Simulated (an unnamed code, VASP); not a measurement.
One calculation of TiO2, two programs

File POSCAR:

```
TiO2
1.0
   -1.8888988098      1.8888988098      4.7917154541
    1.8888988098     -1.8888988098      4.7917154541
    1.8888988098      1.8888988098     -4.7917154541
Ti O
2 4
Direct
    0.7500000000      0.2500000000      0.5000000000
    0.0000000000      0.0000000000      0.0000000000
    0.5427139634      0.0427139634      0.5000000000
    0.7927139634      0.7927139634      0.0000000000
    0.2072860366      0.2072860366      0.0000000000
    0.9572860366      0.4572860366      0.5000000000
```

INCAR.step1

```
SYSTEM = TiO2
PREC = Accurate ; ENCUT = 520
ISMEAR = 0 ; SIGMA = 0.01
LREAL = .False. ; LASPH = .True.
NELM = 60 ; NBANDS = 33
GGA = PE ; ALGO = Normal
EDIFF = 1E-4 ; LWAVE = .True.
LCHARG = .False.
```

The input INCAR.step2:

```
SYSTEM = TiO2
PREC = Accurate ; ENCUT = 520
EDIFF = 1E-6 ; ISMEAR = 0
SIGMA = 0.01 ; LREAL = .False.
LASPH = .True. ; NELM = 60
ALGO = Normal ; ISIF = 2
LWAVE = .False. ; LCHARG = .True.
METAGGA = R2SCAN ; LMIXTAU = .True.
LELF = .True. ; LVHAR = .True.
NBANDS = 33 ; ISTART = 1
```

File KPOINTS:

```
Automatic mesh
0
Gamma
  10 10 10
  0 0 0
```

Input for the unnamed code:

```yaml
crystal:
  lattice:
    - [-1.8888988098, 1.8888988098, 4.7917154541]
    - [1.8888988098, -1.8888988098, 4.7917154541]
    - [1.8888988098, 1.8888988098, -4.7917154541]
  atoms:
    - { symbol: Ti, position: [0.75, 0.25, 0.5] }
    - { symbol: Ti, position: [0.0, 0.0, 0.0] }
    - { symbol: O, position: [0.5427139634, 0.0427139634, 0.5] }
    - { symbol: O, position: [0.7927139634, 0.7927139634, 0.0] }
    - { symbol: O, position: [0.2072860366, 0.2072860366, 0.0] }
    - { symbol: O, position: [0.9572860366, 0.4572860366, 0.5] }
kpoints:
  mp_grid: { grid: [10, 10, 10] }
  band_path:
    path:
      - [0.0, 0.0, 0.0]
      - [0.0, 0.0, 0.5]
      - [0.25, 0.25, 0.25]
      - [0.0, 0.5, 0.0]
      - [0.5, 0.5, -0.5]
      - [0.2888485983, 0.7111514017, -0.2888485983]
      - [-0.2888485983, 0.2888485983, 0.2888485983]
      - [-0.0776971966, 0.0776971966, 0.5]
      - [0.5, 0.5, -0.0776971966]
      - [0.0, 0.0, 0.4375]
      - [0.3, 0.3, -0.3]
    npoints: 1
hamiltonian:
  xc: r2scan
scf:
  occupations: { method: fixed }
  n_extra_bands: 5
output:
  forces: true
  stress: true
  eigenvalues: true
```

Alike in both runs: task single point; functional r2SCAN; k mesh 10 × 10 × 10; no spin polarisation.

|  | VASP | unnamed code |
| --- | --- | --- |
| version | VASP 6.6.1 | unnamed code |
| potentials or method | VASP PAW PBE potentials, release 64 (Ti_sv, O) | plane waves, PAW |
| plane-wave cutoff (eV) | 520 | 500 |
| occupations | gaussian, width 0.01 eV | fixed |
| valence electrons in the cell | 48 | 48 |

|  | VASP | unnamed code | unnamed code less VASP |
| --- | --- | --- | --- |
| gap on the k mesh at the Fermi level (eV) | 2.56 | 2.54 | -0.021 |
| pressure (GPa) | 1.2 | 0.0 | -1.22 |
| traceless stress, the component that is largest in VASP (GPa) | -0.14 | -0.02 | +0.128 |
| rms of the force components (eV/Å) | 0.012 | 0.001 | -0.0115 |

VASP's potentials were made for PBE, not for r2SCAN. Atom by atom the forces differ by 0.013 eV/Å (rms over components).

How long it took:

|  | unnamed code | VASP |
| --- | --- | --- |
| wall time | 20 s | not given |
| run on | 2 threads | 1 core |
| processor | Arm Neoverse V1 | Intel Xeon 8259CL |
| launch command | `dft run input.yaml --threads 2 --pin off --max-ram 3686MiB --backend cpu --events-out ev --progress --plain --runs-dir out` | `mpirun -np 1 vasp_std > vasp.out` |

Each run was timed once on a host shared with other jobs, which can slow it. A time includes anything else that the run computed. The unnamed code was a development build.
